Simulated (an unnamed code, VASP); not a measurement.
# One calculation of InP3, two programs

```
In P
1.0
     3.71122    2.20495    3.32084
    -3.71513    2.21668    3.31759
     0.00822   -4.31484    3.24952
In P
2 6
Direct
  0.29176 0.29425 0.28423
  0.72558 0.70590 0.73954
  0.80669 0.23986 0.78690
  0.81361 0.78020 0.21846
  0.26000 0.77576 0.80343
  0.23143 0.77396 0.17075
  0.73507 0.17213 0.19757
  0.19605 0.20187 0.76910
```

Change from the starting cell: all atoms moved at random (sigma 0.1 Å), cell strained at random (1 %).

Alike in both runs: task single point; functional PBEsol; k mesh 6 × 6 × 6; occupations gaussian, width 0.1 eV; no spin polarisation.

```csv
,VASP,unnamed code
version,VASP 6.6.1,unnamed code
potentials or method,"VASP PAW PBE potentials, release 64 (In_d, P), cutoff 520 eV","scalar-relativistic, plane waves, PAW"
valence electrons in the cell,56,56
```

|  | VASP | unnamed code | unnamed code less VASP |
| --- | --- | --- | --- |
| gap on the k mesh at the Fermi level (eV) | none | none | - |
| pressure (GPa) | 2.4 | 2.5 | +0.07 |
| traceless stress, the component that is largest in VASP (GPa) | -2.08 | -2.11 | -0.025 |
| rms of the force components (eV/Å) | 1.263 | 1.277 | +0.0140 |

VASP's potentials were made for PBE, not for PBEsol. Atom by atom the forces differ by 0.018 eV/Å (rms over components). A gap of «none» marks a metal or a gap that the smearing closes.

Run times:

- unnamed code: 62 s of wall time on 2 threads of an Intel Xeon at 2.5 GHz (Skylake/Cascade Lake), started by `dft run input.yaml --threads 2 --pin off --max-ram 5120MiB --backend cpu --events-out ev --progress --plain --runs-dir out`.

Each time is that of a single run on a shared host, so it is rough. A run may also have computed things that aren't shown. The unnamed code was a development build. These times show the scale of the cost.
